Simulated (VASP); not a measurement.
Crystal: YTaP2.

```xyz
4
Lattice="4.2398 0.0000 0.0000 -2.1199 3.6718 0.0000 0.0000 0.0000 6.9236" Properties=species:S:1:pos:R:3 pbc="T T T"
Y     2.1199    1.2239    3.4618
Ta    0.0000    2.4478    0.0000
P     0.0000    2.4478    2.5963
P     2.1199    1.2239    6.0581
```

```yaml
Program: VASP 6.6.1
Task: relaxation of cell and atoms
Functional: PBE
Potentials_or_basis: VASP PAW PBE potentials, release 64 (Y_sv, Ta_pv, P)
Cutoff: 600 eV
k_mesh: 6 × 6 × 4
Occupations: gaussian, width 0.1 eV
Spin: no spin polarisation
```

At the start: pressure -3.6 GPa; volume 26.95 Å³/atom.

Question: Where does the relaxation end?

Answer: Over 32 steps the energy falls by 465.9 meV/atom and the volume is 22.73 Å³/atom (-15.7 %); space group P-6m2 (No. 187, to 0.05 Å).

Step by step:
```tsv
step	energy change (eV)	largest force (eV/Å)	pressure (GPa)	volume (Å³)
1	0.0000	2.4360	-3.63	107.78
2	-0.4274	1.3187	3.16	98.53
3	-0.4304	1.2095	4.07	97.64
4	-0.6217	1.2669	0.19	102.44
5	-0.6245	1.3738	-0.30	103.15
6	-0.6975	0.1483	-1.98	104.22
7	-0.6978	0.1915	-2.07	104.29
8	-0.7759	0.0652	-0.93	101.74
9	-0.8695	0.4425	1.30	97.01
10	-0.7394	1.9937	8.03	87.47
11	-0.8847	0.7932	2.66	94.95
12	-0.9407	0.9314	1.69	94.81
13	-1.0191	1.6846	-0.32	94.09
14	-1.0451	2.4975	-0.90	93.60
15	-0.8753	3.0292	0.73	92.31
16	-1.0428	2.6505	-0.78	93.50
17	-1.0964	2.6737	-1.09	93.24
18	-1.1218	2.5873	-1.09	92.92
19	-1.1957	2.3368	-1.11	92.58
20	-1.3668	1.7709	-0.59	91.56
21	-1.4579	2.1372	2.35	89.56
22	-1.4699	1.6700	1.26	90.12
23	-1.5623	1.4130	0.44	90.71
24	-1.6978	1.2070	-1.51	92.48
25	-1.7009	1.2854	-1.76	92.77
26	-1.7823	1.0229	-0.67	91.50
27	-1.8450	0.2818	2.37	88.71
28	-1.8471	0.4232	1.81	89.17
29	-1.8620	0.1617	-0.33	91.11
30	-1.8628	0.1088	0.04	90.74
31	-1.8633	0.0629	-0.07	90.84
32	-1.8634	0.0383	-0.14	90.91
```

Final structure:
```xyz
4
Lattice="4.4850 0.0000 0.0000 -2.2425 3.8841 0.0000 0.0000 0.0000 5.2189" Properties=species:S:1:pos:R:3 pbc="T T T"
Y     2.2425    1.2947    2.2872
Ta    0.0000    2.5894    4.8914
P     0.0000    2.5894    2.2790
P     2.2425    1.2947    4.8944
```

Caveat: the volume moved by over 15 % at a fixed basis, so the end points are rough.

Run time: the PBE cell relaxation behind this (4 atoms in its input) needed 44 min of wall time on one MPI rank of AMD EPYC 7R43 (Zen 3). Command: `mpirun -np 1 vasp_std > vasp.out`. The host was shared, so the time is rough.
